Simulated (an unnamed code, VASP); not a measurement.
Al12Cl in VASP and in the unnamed code

```
CELL_PARAMETERS angstrom
5.63146 0.00000 0.00000
0.00000 5.63146 0.00000
0.00000 0.00000 21.24957
ATOMIC_POSITIONS crystal
Al 0.25000 0.25000 0.18824
Al 0.25000 0.75000 0.18824
Al 0.75000 0.25000 0.18824
Al 0.75000 0.75000 0.18824
Al 0.00000 0.00000 0.28575
Al 0.00000 0.50000 0.28575
Al 0.50000 0.00000 0.28575
Al 0.50000 0.50000 0.28575
Al 0.25000 0.25000 0.38352
Al 0.25000 0.75000 0.38352
Al 0.75000 0.25000 0.38352
Al 0.75000 0.75000 0.38352
Cl 0.25000 0.25000 0.52940
```

Alike in both runs: task single point; functional PBE; dispersion D3(BJ); k mesh 5 × 5 × 1; occupations gaussian, width 0.1 eV; no spin polarisation.

|  | VASP | unnamed code |
| --- | --- | --- |
| version | VASP 6.6.1 | unnamed code |
| potentials or method | VASP PAW PBE potentials, release 64 (Al, Cl) | scalar-relativistic, plane waves, PAW |
| plane-wave cutoff (eV) | 520 | 420 |
| valence electrons in the cell | 43 | 43 |

VASP gave:

| Quantity | Value |
| --- | --- |
| gap on the k mesh at the Fermi level (eV) | none |
| rms of the force components (eV/Å) | 0.369 |
| work function, face that differs most (eV) | 4.41 |

**Question.** What did the unnamed code give for the same quantities?

**Answer.** gap on the k mesh at the Fermi level (eV): none; rms of the force components (eV/Å): 0.369; work function, face that differs most (eV): 4.40.

Atom by atom the forces differ by 0.001 eV/Å (rms over components). A gap of «none» marks a metal or a gap that the smearing closes.

Cost of the runs:

- unnamed code: 13 s of wall time on 1 thread of an Arm Neoverse V2, started by `dft run input.yaml --threads 1 --pin off --max-ram 3072MiB --backend cpu --events-out ev --progress --plain --runs-dir out`.

Each time is that of a single run on a shared host, so it is rough. A run may also have computed things that aren't shown. The unnamed code was a development build. These times show the scale of the cost.
